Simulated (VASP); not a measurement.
Write the native input for VASP 6.6.1 that does the following.

* Task: single point
* Functional: LDA
* Potentials or basis: VASP PAW LDA potentials, release 64 (Si)
* Cutoff: 520 eV
* k mesh: 26 × 26 × 26
* Occupations: gaussian, width 0.15 eV
* Spin: no spin polarisation
* Dipole correction: no
* Further INCAR settings: ALGO = Normal; EDIFF = 1e-06; NBANDS = 11

The structure of Si lies in POSCAR:

```
Si
1.0
   -2.3824154513      2.3824154513      1.2726667549
    2.3824154513     -2.3824154513      1.2726667549
    2.3824154513      2.3824154513     -1.2726667549
Si
2
Direct
    0.2500000000      0.7500000000      0.5000000000
    0.5000000000      0.5000000000      0.0000000000
```

This cell differs from its parent crystal: strain +0.000 along x and y, -0.025 along z.

One way to write it, as run:

INCAR

```
PREC = Accurate
ENCUT = 520
EDIFF = 1E-6
ISMEAR = 0
SIGMA = 0.15
LREAL = F
LASPH = T
NELM = 60
ALGO = Normal
ISIF = 2
LWAVE = F
LCHARG = F
GGA = CA
NBANDS = 11
```

KPOINTS

```
Automatic mesh
0
Gamma
  26 26 26
```

Potentials or basis: VASP PAW LDA potentials, release 64 (Si).

Command:

```sh
$ cat potpaw_LDA.64/Si/POTCAR > POTCAR
$ mpirun -np 1 vasp_std > vasp.out
```

It gave:

```yaml
Pressure: 3.1 GPa
Band_gap_on_the_k_mesh: zero (bands 4 and 5 overlap by 6.52 eV)
```

Caveat: the cell differs from its parent crystal (strain +0.000 along x and y, -0.025 along z); the cell stands under pressure.

It took 110 s on 1 thread of Intel(R) Xeon(R) 6975P-C (Granite Rapids), with other jobs on the host, peak memory 0.41 GiB.
